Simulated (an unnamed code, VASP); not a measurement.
# One calculation of Ti2O, two programs

```
Ti O
1.0
     3.20632    0.00000    0.00000
    -1.60316    2.77675    0.00000
     0.00000    0.00000    4.88874
Ti O
2 1
Direct
  0.66667 0.33333 0.27076
  0.33333 0.66667 0.72924
  0.00000 0.00000 0.00000
```

Change from the starting cell: strain +0.080 along x and y, +0.000 along z, atoms carried along.

Alike in both runs: task single point; functional r2SCAN; k mesh 18 × 18 × 10; occupations gaussian, width 0.15 eV; no spin polarisation; Hubbard terms Ti d U = 4.0 eV.

|  | VASP | unnamed code |
| --- | --- | --- |
| version | VASP 6.6.1 | unnamed code |
| potentials or method | VASP PAW PBE potentials, release 64 (Ti_sv, O) | scalar-relativistic, plane waves, PAW |
| plane-wave cutoff (eV) | 660 | 500 |
| valence electrons in the cell | 30 | 30 |

|  | VASP | unnamed code | unnamed code less VASP |
| --- | --- | --- | --- |
| gap on the k mesh at the Fermi level (eV) | none | none | - |
| pressure (GPa) | -18.7 | -19.4 | -0.69 |
| traceless stress, the component that is largest in VASP (GPa) | 10.47 | 10.05 | -0.421 |
| rms of the force components (eV/Å) | 0.206 | 0.303 | +0.0971 |

VASP's potentials were made for PBE, not for r2SCAN. The programs project onto different local orbitals, so the same U acts differently, and such runs can settle in different states. Atom by atom the forces differ by 0.097 eV/Å (rms over components). A gap of «none» marks a metal or a gap that the smearing closes. The unnamed code's warnings: filled band counts differ across k points.

Run times:

- unnamed code: 13 s of wall time on 2 threads of an Intel Xeon 6975P-C (Granite Rapids), started by `dft run input.yaml --threads 2 --pin off --max-ram 5120MiB --backend cpu --events-out ev --progress --plain --runs-dir out`.

Each time is that of a single run on a shared host, so it is rough. A time includes anything else that the run computed. The unnamed code was a development build.
